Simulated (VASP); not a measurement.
WS2, 3 atoms in the cell. The cell holds a sheet with vacuum, 3 atoms: a = 3.126 Å, b = 3.126 Å, c = 30.080 Å, α = 90.00°, β = 90.00°, γ = 120.00°. 

* Program: VASP 6.6.1
* Task: single point
* Functional: LDA
* Potentials or basis: VASP PAW LDA potentials, release 64 (S, W_sv)
* Cutoff: 400 eV
* k mesh: 12 × 12 × 1
* Occupations: gaussian, width 0.03 eV
* Spin: no spin polarisation
* Dipole correction: yes
* Further INCAR settings: ALGO = Normal; EDIFF = 1e-06; NBANDS = 20; NELMDL = -8

Potentials or basis: VASP PAW LDA potentials, release 64 (S, W_sv).

Command:

```sh
$ cat potpaw_LDA.64/S/POTCAR potpaw_LDA.64/W_sv/POTCAR > POTCAR
$ mpirun -np 1 vasp_std > vasp.out
```

Hardware: 1 thread of Intel Xeon 8481C (shared host).

Q: Estimate the wall time of this run.

A: It took 92 s on 1 thread of Intel Xeon 8481C, with other jobs on the host, peak memory 0.24 GiB. Counts: scf iterations 25, k points 19.
